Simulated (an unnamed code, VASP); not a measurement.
**Li4SiN in VASP and in the unnamed code**

Contents of INCAR:

```
SYSTEM = Li4SiN
PREC = Accurate
ENCUT = 600
EDIFF = 1E-6
ISMEAR = 0
SIGMA = 0.1
LREAL = .False.
LASPH = .True.
NELM = 60
ALGO = Normal
ISIF = 3
LWAVE = .False.
LCHARG = .False.
GGA = PE
IBRION = 2
NSW = 90
EDIFFG = -0.04
```

KPOINTS

```
regular mesh
0
Gamma
  4 4 4
  0 0 0
```

POSCAR

```
Li4SiN
1.0
    0.0000000000      3.4389626800      3.4389626800
    3.4389626800      0.0000000000      3.4389626800
    3.4389626800      3.4389626800      0.0000000000
Li Si N
4 1 1
Direct
    0.1362019800      0.1362019800      0.1362019800
    0.1362019800      0.1362019800      0.5913940600
    0.1362019800      0.5913940600      0.1362019800
    0.5913940600      0.1362019800      0.1362019800
    0.7500000000      0.7500000000      0.7500000000
    0.0000000000      0.0000000000      0.0000000000
```

Input for the unnamed code:

```yaml
crystal:
  lattice:
    - [0.0, 3.43896268, 3.43896268]
    - [3.43896268, 0.0, 3.43896268]
    - [3.43896268, 3.43896268, 0.0]
  atoms:
    - { symbol: Li, position: [0.13620198, 0.13620198, 0.13620198] }
    - { symbol: Li, position: [0.13620198, 0.13620198, 0.59139406] }
    - { symbol: Li, position: [0.13620198, 0.59139406, 0.13620198] }
    - { symbol: Li, position: [0.59139406, 0.13620198, 0.13620198] }
    - { symbol: Si, position: [0.75, 0.75, 0.75] }
    - { symbol: "N", position: [0.0, 0.0, 0.0] }
basis:
  ecutwfc: 420
kpoints:
  mp_grid: { grid: [4, 4, 4] }
hamiltonian:
  xc: pbe
scf:
  occupations: { method: gaussian, width: 0.1 }
  lower_state_search: "off"
output:
  forces: true
  stress: true
  eigenvalues: true
relax:
  adjacent_minimum: "off"
  f_tol: 0.04
  max_steps: 70
  cell: { stress_tol: 0.4 }
```

Alike in both runs: task relaxation of cell and atoms; functional PBE; k mesh 4 × 4 × 4; occupations gaussian, width 0.1 eV; no spin polarisation.

|  | VASP | unnamed code |
| --- | --- | --- |
| version | VASP 6.6.1 | unnamed code |
| potentials or method | VASP PAW PBE potentials, release 64 (Li_sv, Si, N) | scalar-relativistic, plane waves, PAW |
| plane-wave cutoff (eV) | 600 | 420 |
| valence electrons in the cell | 21 | 21 |

The unnamed code gave:

```
gap on the k mesh at the Fermi level, each at its own relaxed structure (eV)  : none
relaxed volume (Å³/atom)                                                      : 20.31
relaxed length of the cell vector where the two differ most in proportion (Å) : 5.565
```

Estimate VASP's values.

gap on the k mesh at the Fermi level, each at its own relaxed structure (eV): none; relaxed volume (Å³/atom): 20.05; relaxed length of the cell vector where the two differ most in proportion (Å): 5.541.

A gap of «none» marks a metal or a gap that the smearing closes.

The k mesh is coarse, so the values compare programs but aren't converged. Noted on VASP's run: the cutoff is under 1.25 times that of the potentials, so the pressure is a little rough; the volume moved by over 15 %.

Run times:

- unnamed code: 6.7 s of wall time on 1 thread of an Intel Xeon 6975P-C (Granite Rapids), started by `dft run input.yaml --threads 1 --pin off --max-ram 2560MiB --backend cpu --events-out ev --progress --plain --runs-dir out`.

Each run was timed once on a host shared with other jobs, which can slow it. The unnamed code's time covers its whole relaxation, of 7 steps. The unnamed code was a development build.
